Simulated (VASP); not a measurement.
Crystal: GaBiO2.

```
Ga Bi O
1.0
     3.70666    0.00000    0.00000
     0.00000    3.70666    0.00000
     0.00000    0.00000    4.98895
Ga Bi O
1 1 2
Cartesian
  0.0000 0.0000 0.0000
  1.8533 1.8533 2.4945
  0.0000 0.0000 2.4945
  1.8533 1.8533 0.0000
```

The cell was generated, and may not be a known phase.

* Program: VASP 6.6.1
* Task: relaxation of cell and atoms
* Functional: PBE
* Potentials or basis: VASP PAW PBE potentials, release 64 (Ga_d, Bi_d, O)
* Cutoff: 600 eV
* k mesh: 4 × 4 × 3
* Occupations: gaussian, width 0.15 eV
* Spin: no spin polarisation

At the start: pressure -7.3 GPa; volume 17.14 Å³/atom.

Problem. Where does the relaxation end?

Solution. Over 4 steps the energy falls by 35.1 meV/atom and the volume is 15.72 Å³/atom (-8.2 %); space group P4/mmm (No. 123, to 0.1 Å) before and after.

The path:
| step | energy change (eV) | largest force (eV/Å) | pressure (GPa) | volume (Å³) |
| --- | --- | --- | --- | --- |
| 1 | 0.0000 | 0.0000 | -7.33 | 68.54 |
| 2 | -0.1173 | 0.0000 | 3.52 | 61.05 |
| 3 | -0.1380 | 0.0000 | -0.03 | 62.98 |
| 4 | -0.1405 | 0.0000 | 0.01 | 62.90 |

Final structure:
```yaml
crystal:
  lattice:
    - [3.59462, 0.00000, 0.00000]
    - [0.00000, 3.59462, 0.00000]
    - [0.00000, 0.00000, 4.86765]
  atoms:
    - { symbol: Ga, position: [0.00000, 0.00000, 0.00000] }
    - { symbol: Bi, position: [0.50000, 0.50000, 0.50000] }
    - { symbol: O, position: [0.00000, 0.00000, 0.50000] }
    - { symbol: O, position: [0.50000, 0.50000, 0.00000] }
```

Caveat: the k points lie up to 0.44 Å⁻¹ apart in the final cell.

Cost: the PBE cell relaxation behind this (4 atoms in its input) needed 81 s on one MPI rank of Intel Xeon 8481C. Launch command: `mpirun -np 1 vasp_std > vasp.out`. The host was shared with other jobs, which can slow a run.
